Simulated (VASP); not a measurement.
# TiC (Fm-3m) in VASP: notebook

TiC is run at these levels: PBEsol; tasks: elastic constants.

Program: VASP 6.6.1. These are calculated values, not measurements. Logs are shortened: lines on timing, memory, paths and dates and some standing lists are left out, and cuts for length are marked.

## Step 1: The cell of the first run

The structure is cubic, space group Fm-3m (No. 225). Conventional cell: a = 4.288 Å, b = 4.288 Å, c = 4.288 Å, α = 90.00°, β = 90.00°, γ = 90.00°. Within 2.8 Å of Ti (site symmetry m-3m) lie 6 C at 2.14 Å. Within 2.8 Å of C (site symmetry m-3m) lie 6 Ti at 2.14 Å.

## Step 2: Elastic constants, PBEsol

The input, INCAR:

```
PREC     = Accurate       # precision mode
ENCUT    = 600            # plane-wave cutoff, eV
EDIFF    = 1E-8           # SCF threshold, eV
ISMEAR   = -1             # smearing method
SIGMA    = 0.05           # smearing width, eV
LREAL    = False          # projectors in reciprocal space
LASPH    = True           # aspherical terms in the spheres
NELM     = 120            # most SCF steps
ALGO     = Normal         # electronic algorithm
ISIF     = 3              # what is computed and relaxed
LWAVE    = False          # write WAVECAR
LCHARG   = False          # write CHGCAR
GGA      = PS             # functional
IBRION   = 6              # ionic algorithm
NFREE    = 2            
POTIM    = 0.015          # step
NSW      = 1              # ionic steps
GGA_COMPAT= False
```

The input, KPOINTS:

```
regular mesh
0
Gamma
  18 18 18
```

The input, POSCAR:

```
TiC
1.0
    0.0000000000      2.1440079802      2.1440079802
    2.1440079802      0.0000000000      2.1440079802
    2.1440079802      2.1440079802      0.0000000000
Ti C
1 1
Direct
    0.0000000000      0.0000000000      0.0000000000
    0.5000000000      0.5000000000      0.5000000000
```

Potentials or basis: VASP PAW PBE potentials, release 64 (Ti_sv, C).

Launch:

```bash
$ cat potpaw_PBE.64/Ti_sv/POTCAR potpaw_PBE.64/C/POTCAR > POTCAR
$ mpirun -np 1 vasp_std > vasp.out
```

OUTCAR:

```text
PREC = Accurate
   ENCUT = 600
   EDIFF = 1E-8
   ISMEAR = -1
   LREAL = False
   LASPH = True
   NELM = 120
   ISIF = 3
   GGA = PS
   IBRION = 6
   NFREE = 2
   POTIM = 0.015
   NSW = 1

 ion  position               nearest neighbor table
   1  0.000  0.000  0.000-   2 2.14   2 2.14   2 2.14   2 2.14   2 2.14   2 2.14
   2  0.500  0.500  0.500-   1 2.14   1 2.14   1 2.14   1 2.14   1 2.14   1 2.14

  LATTYP: Found a face centered cubic cell.
 ALAT       =     4.2880159604

  Lattice vectors:

 A1 = (   0.0000000000,   2.1440079802,   2.1440079802)
 A2 = (   2.1440079802,   0.0000000000,   2.1440079802)
 A3 = (   2.1440079802,   2.1440079802,   0.0000000000)

Analysis of symmetry for initial positions (statically):
=====================================================================
 Subroutine PRICEL returns:
 Original cell was already a primitive cell.

 Routine SETGRP: Setting up the symmetry group for a
 face centered cubic supercell.

 Subroutine GETGRP returns: Found 48 space group operations
 (whereof 48 operations were pure point group operations)
 out of a pool of 48 trial point group operations.

The static configuration has the point symmetry O_h .

Analysis of symmetry for dynamics (positions and initial velocities):
=====================================================================
 Subroutine PRICEL returns:
 Original cell was already a primitive cell.

 Routine SETGRP: Setting up the symmetry group for a
 face centered cubic supercell.

 Subroutine GETGRP returns: Found 48 space group operations
 (whereof 48 operations were pure point group operations)
 out of a pool of 48 trial point group operations.

The dynamic configuration has the point symmetry O_h .

 Subroutine INISYM returns: Found 48 space group operations
 (whereof 48 operations are pure point group operations),
 and found     1 'primitive' translations

[... 690 lines left out ...]
      3     -22.7384      2.00000
      4     -22.7111      2.00000
      5      -1.5244      2.00000
      6       6.9483      2.00000
      7       7.8441      2.00000
      8       8.0825      2.00000
      9      11.2111      0.00000
     10      11.6520      0.00000
     11      12.6772      0.00000
     12      15.0302      0.00000

 [... further k-points ...]

------------------------ aborting loop because EDIFF is reached ----------------------------------------

  FORCE on cell =-STRESS in cart. coord.  units (eV):
  Direction    XX          YY          ZZ          XY          YZ          ZX
  --------------------------------------------------------------------------------------
  -------------------------------------------------------------------------------------
  Total        0.1512425      0.1425427      0.1425427     -0.0000000     -0.0000000      0.0000000
  in kB       12.2934895     11.5863409     11.5863409     -0.0000000     -0.0000000      0.0000000
  external PRESSURE =      11.8220571 kB  Pullay stress =       0.0000000 kB
[... 17 lines left out ...]
  FREE ENERGIE OF THE ION-ELECTRON SYSTEM (eV)
  ---------------------------------------------------
  free  energy   TOTEN  =       -19.8021303510 eV

  energy  without entropy=      -19.7996320703  energy(sigma->0) =      -19.80088121

 INTERNAL STRAIN TENSORS FROM STRAINED CELLS
 ============================================

 INTERNAL STRAIN TENSOR FOR ION    1 for displacements in x,y,z  (eV/Angst):
          X           Y           Z          XY          YZ          ZX
  --------------------------------------------------------------------------------
  x     0.00000     0.00000    -0.00000    -0.00000     0.00000     0.00000
  y    -0.00000     0.00000     0.00000     0.00000    -0.00000    -0.00000
  z    -0.00000    -0.00000    -0.00000    -0.00000     0.00000    -0.00000

 INTERNAL STRAIN TENSORS FROM DISPLACED ATOMS
 ============================================

 INTERNAL STRAIN TENSOR FOR ION    1 for displacements in x,y,z  (eV/Angst):
          X           Y           Z          XY          YZ          ZX
  --------------------------------------------------------------------------------
  x     0.00000     0.00000     0.00000     0.00000     0.00000     0.00000
  y     0.00000     0.00000     0.00000     0.00000     0.00000     0.00000
  z     0.00000     0.00000     0.00000     0.00000     0.00000     0.00000

 INTERNAL STRAIN TENSOR FOR ION    2 for displacements in x,y,z  (eV/Angst):
          X           Y           Z          XY          YZ          ZX
  --------------------------------------------------------------------------------
  x     0.00000     0.00000     0.00000     0.00000     0.00000     0.00000
  y     0.00000     0.00000     0.00000     0.00000     0.00000     0.00000
  z     0.00000     0.00000     0.00000     0.00000     0.00000     0.00000

 Eigenvectors and eigenvalues of the dynamical matrix
 ----------------------------------------------------

   1 f  =   16.264346 THz   102.191899 2PiTHz  542.520183 cm-1    67.263900 meV
             X         Y         Z           dx          dy          dz
      0.000000  0.000000  0.000000     0.000000   -0.074481   -0.441699
      2.144008  2.144008  2.144008     0.000000    0.148663    0.881620
[... 21 lines left out ...]
   6 f/i=    0.001983 THz     0.012458 2PiTHz    0.066138 cm-1     0.008200 meV
             X         Y         Z           dx          dy          dz
      0.000000  0.000000  0.000000     0.001942    0.889599   -0.089247
      2.144008  2.144008  2.144008     0.000973    0.445696   -0.044713

--------------------------------------------------------------------------------------------------------

 ELASTIC MODULI CONTR FROM IONIC RELAXATION (kBar)
 Direction    XX          YY          ZZ          XY          YZ          ZX
 --------------------------------------------------------------------------------
 XX           0.0000      0.0000      0.0000      0.0000      0.0000      0.0000
 YY           0.0000      0.0000      0.0000      0.0000      0.0000      0.0000
 ZZ           0.0000      0.0000      0.0000      0.0000      0.0000      0.0000
 XY           0.0000      0.0000      0.0000      0.0000      0.0000      0.0000
 YZ           0.0000      0.0000      0.0000      0.0000      0.0000      0.0000
 ZX           0.0000      0.0000      0.0000      0.0000      0.0000      0.0000
 --------------------------------------------------------------------------------

 TOTAL ELASTIC MODULI (kBar)
 Direction    XX          YY          ZZ          XY          YZ          ZX
 --------------------------------------------------------------------------------
 XX        5627.2642   1220.0619   1220.0619      0.0000      0.0000     -0.0000
 YY        1220.0619   5627.2642   1220.0619     -0.0000      0.0000     -0.0000
 ZZ        1220.0619   1220.0619   5627.2642      0.0000      0.0000     -0.0000
 XY           0.0000     -0.0000      0.0000   1697.1118      0.0000      0.0000
 YZ           0.0000      0.0000      0.0000      0.0000   1697.1118      0.0000
 ZX          -0.0000     -0.0000     -0.0000      0.0000      0.0000   1697.1118
 --------------------------------------------------------------------------------
```

OSZICAR:

```text
N       E                     dE             d eps       ncg     rms          rms(c)
DAV:   1     0.126294378647E+03    0.12629E+03   -0.91914E+03  4684   0.177E+03
DAV:   2    -0.145007193330E+02   -0.14080E+03   -0.13449E+03  4848   0.403E+02
DAV:   3    -0.246192285274E+02   -0.10119E+02   -0.96420E+01  6156   0.101E+02
DAV:   4    -0.251341032194E+02   -0.51487E+00   -0.51409E+00  6112   0.216E+01
[... 217 lines left out ...]
DAV:   4    -0.198021323331E+02   -0.59930E-05   -0.17816E-04 13684   0.132E-01    0.206E-02
DAV:   5    -0.198021309470E+02    0.13861E-05   -0.34132E-06 13600   0.228E-02    0.156E-02
DAV:   6    -0.198021303350E+02    0.61200E-06   -0.25482E-06 15336   0.280E-02    0.177E-03
DAV:   7    -0.198021303461E+02   -0.11071E-07   -0.53403E-07 13152   0.978E-03    0.702E-04
DAV:   8    -0.198021303510E+02   -0.49363E-08   -0.28519E-08 12120   0.259E-03
  17 F= -.19802130E+02 E0= -.19800881E+02  d E =-.249828E-02
```

stdout:

```text
POSCAR found type information on POSCAR TiC
 POSCAR found :  2 types and       2 ions
 scaLAPACK will be used
 -----------------------------------------------------------------------------
|                                                                             |
|                                                                             |
|     You enforced a specific xc type in the INCAR file but a different       |
|     I HOPE YOU KNOW WHAT YOU ARE DOING!                                     |
[... 32 lines left out ...]
 Finite differences progress:
 bond charge predicted
 Finite differences progress:
 bond charge predicted
 Finite differences progress:
 bond charge predicted
 Finite differences progress:
 bond charge predicted
 Finite differences progress:
 bond charge predicted
 Finite differences progress:
 bond charge predicted
 Finite differences progress:
```

Wall time 19 min (1 thread of Intel Xeon Platinum 8488C (Sapphire Rapids), shared host); peak memory 0.88 GiB.

Results:

```
Elastic constants C11, C12, C44 : 564, 123, 170 GPa
Voigt bulk modulus              : 270 GPa
Highest phonon frequency at Γ   : 543 cm⁻¹
```

Phonon frequencies in cm⁻¹ (negative: imaginary):
| q point | frequencies |
| --- | --- |
| (0.000, 0.000, 0.000) | 0 0 0 543 543 543 |

Elastic tensor in Voigt notation (GPa, in the Cartesian axes of the cell as first typed):
```
564 123 123   0   0   0
123 564 123   0   0   0
123 123 564   0   0   0
  0   0   0 170   0   0
  0   0   0   0 170   0
  0   0   0   0   0 170
```

Clamped-ion elastic tensor (GPa):
```
564 123 123   0   0   0
123 564 123   0   0   0
123 123 564   0   0   0
  0   0   0 170   0   0
  0   0   0   0 170   0
  0   0   0   0   0 170
```

Pressure term: the cell is under a pressure of 1.2 GPa, the mean of the first three numbers on the first "in kB" line of OUTCAR. That line isn't among those quoted here. VASP's IBRION = 6 tables leave the pressure out of the nine constants of the upper-left block (C11, C12, …, C33). This is a convention, and it matters only for a stressed cell: the moduli and the test of stability need the slopes of stress against strain, which include it. So 1.2 GPa was added to those nine, and the others, such as C44, are unchanged. That makes C11 564 GPa in place of 563, and the Voigt bulk modulus 270 GPa in place of 269. The table in the OUTCAR excerpt is as VASP printed it.

Caveat: the cell is under stress, which shifts elastic constants; the PAW data sets were made with another functional, which shifts forces and pressure a little.

## Step 3: Elastic constants, PBEsol

This run uses another cell than the first one, of 9.82 Å³/atom.

The input, INCAR:

```
  ALGO = Normal
  EDIFF = 1E-8
  ENCUT = 600
  GGA = PS
  GGA_COMPAT = False
  IBRION = 6
  ISIF = 3
  ISMEAR = -1
  LASPH = True
  LCHARG = True
  LREAL = False
  LWAVE = False
  NBANDS = 15
  NELM = 120
  NFREE = 2
  NSW = 1
  POTIM = 0.015
  PREC = Accurate
  SIGMA = 0.05
```

The input, KPOINTS:

```
k-points
0
Gamma
  18 18 18
```

The input, POSCAR:

```
TiC
1.0
    0.0000000000      2.1414092036      2.1414092036
    2.1414092036      0.0000000000      2.1414092036
    2.1414092036      2.1414092036      0.0000000000
Ti C
1 1
Direct
    0.0000000000      0.0000000000      0.0000000000
    0.5000000000      0.5000000000      0.5000000000
```

Potentials or basis: VASP PAW PBE potentials, release 64 (Ti_sv, C).

Launch:

```bash
$ cat potpaw_PBE.64/Ti_sv/POTCAR potpaw_PBE.64/C/POTCAR > POTCAR
$ mpirun -np 1 vasp_std > vasp.out
```

It took 70 min on 1 thread of Oxide Virtual Turin-like, shared host; peak memory 0.91 GiB.

It converged, with:

```yaml
Elastic_constants_C11_C12_C44: 573, 125, 170 GPa
Voigt_bulk_modulus: 274 GPa
Highest_phonon_frequency_at_Γ: 546 cm⁻¹
```

Phonon frequencies in cm⁻¹ (negative: imaginary):
```
              q point        frequencies
(0.000, 0.000, 0.000)  0 0 0 546 546 546
```

Elastic tensor in Voigt notation (GPa, in the Cartesian axes of the cell as first typed):
```
573 125 125   0   0   0
125 573 125   0   0   0
125 125 573   0   0   0
  0   0   0 170   0   0
  0   0   0   0 170   0
  0   0   0   0   0 170
```

Clamped-ion elastic tensor (GPa):
```
573 125 125   0   0   0
125 573 125   0   0   0
125 125 573   0   0   0
  0   0   0 170   0   0
  0   0   0   0 170   0
  0   0   0   0   0 170
```

Pressure term: here the cell is under a pressure of 2.1 GPa, so 2.1 GPa was added to the nine constants of the upper-left block (C11, C12, …, C33). That makes C11 573 GPa in place of 570, and the Voigt bulk modulus 274 GPa in place of 272.

Caveat: the cell is under stress, which shifts elastic constants; the PAW data sets were made with another functional, which shifts forces and pressure a little.
